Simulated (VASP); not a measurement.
Al16SiN15 (a cell with a defect), 32 atoms in the cell. The cell holds a defect, 32 atoms: a = 6.260 Å, b = 6.260 Å, c = 10.035 Å, α = 90.00°, β = 90.00°, γ = 120.00°. 

* Program: VASP 6.6.1
* Task: single point
* Functional: PBE
* Potentials or basis: VASP PAW PBE potentials, release 64 (Al, N, Si)
* Cutoff: 520 eV
* k mesh: 1 × 1 × 1, shifted
* Occupations: gaussian, width 0.01 eV
* Spin: no spin polarisation
* Dipole correction: no
* Charge: -1
* Further INCAR settings: LREAL = Auto; ALGO = Normal; EDIFF = 1e-06; NBANDS = 86; NELECT = 128.0

Potentials or basis: VASP PAW PBE potentials, release 64 (Al, N, Si).

Launch:

```sh
$ cat potpaw_PBE.64/Al/POTCAR potpaw_PBE.64/N/POTCAR potpaw_PBE.64/Si/POTCAR > POTCAR
$ mpirun -np 1 vasp_std > vasp.out
```

Hardware: 1 thread of Intel Xeon 8481C, on a shared host.

Q: Estimate the wall time of this run.

A: It took 7.2 min on 1 thread of Intel Xeon 8481C, on a shared host, peak memory 0.49 GiB. Counts: scf iterations 16, k points 6.
